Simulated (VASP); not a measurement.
Write the native input for VASP 6.6.1 that does the following.

- Task: single point
- Functional: PBE
- Potentials or basis: VASP PAW PBE potentials, release 64 (Ti_sv, Se)
- Cutoff: 500 eV
- k mesh: 5 × 5 × 3
- Occupations: gaussian, width 0.05 eV
- Spin: collinear spin, zero start
- Starting moments: [0.0, 0.0, 0.0, 0.0] μB
- Hubbard terms: Ti d U = 5.0 eV, J = 0.7 eV
- Dipole correction: no
- LDAUTYPE: 1
- Hund's J: 0.7
- Further INCAR settings: ALGO = Normal; EDIFF = 1e-06; NBANDS = 30

The structure of TiSe lies in POSCAR:

```
TiSe
1.0
    4.2339940000      0.0000000000      0.0000000000
    0.0000000000      4.2339940000      0.0000000000
    0.0000000000      0.0000000000      6.1993758300
Ti Se
2 2
Direct
    0.0000000000      0.0000000000      0.0000000000
    0.5000000000      0.5000000000      0.0000000000
    0.5000000000      0.0000000000      0.2670000000
    0.0000000000      0.5000000000      0.7330000000
```

The input as run:

INCAR

```
ALGO     = Normal         # electronic algorithm
EDIFF    = 1E-6           # SCF threshold, eV
ENCUT    = 500            # plane-wave cutoff, eV
GGA      = PE             # functional
GGA_COMPAT= F            
ISIF     = 2              # what is computed and relaxed
ISMEAR   = 0              # smearing method
ISPIN    = 2              # spin polarisation
LASPH    = T              # aspherical terms in the spheres
LCHARG   = F              # write CHGCAR
LDAU     = T              # DFT+U
LDAUJ    = 0.7 0        
LDAUL    = 2 -1           # shell
LDAUPRINT= 1            
LDAUTYPE = 1            
LDAUU    = 5 0            # U, eV
LMAXMIX  = 4              # l up to which the mixer works
LORBIT   = 11             # projections on sites
LREAL    = F              # projectors in reciprocal space
LWAVE    = F              # write WAVECAR
MAGMOM   = 0 0 0 0        # initial moments
NBANDS   = 30             # bands
NELM     = 200            # most SCF steps
PREC     = Accurate       # precision mode
SIGMA    = 0.05           # smearing width, eV
```

KPOINTS

```
k-points
0
Gamma
  5 5 3
```

Potentials or basis: VASP PAW PBE potentials, release 64 (Ti_sv, Se).

The run is started by

```bash
$ cat potpaw_PBE.64/Ti_sv/POTCAR potpaw_PBE.64/Se/POTCAR > POTCAR
$ mpirun -np 1 vasp_std > vasp.out
```

Results of the run:

| Item | Value |
| --- | --- |
| Pressure | -5.6 GPa |
| Largest force | 1.432 eV/Å |
| Band gap on the k mesh | zero (filled and empty bands overlap) |
| Net moment | 0.00 μB per cell |
| Valence electrons inside the program's atomic spheres | Ti 10.03; Se 3.83 |

Caveat: the cell stands under tension; this functional lacks dispersion, which binds layers or chains, so the pressure and a relaxed spacing across them are unreliable; forces of over 1 eV/Å act on the atoms, so gaps and moduli don't describe the material at rest.

Run time: 70 s on 1 thread of Intel(R) Xeon(R) Processor (Emerald Rapids) (shared host), peak memory 0.27 GiB.
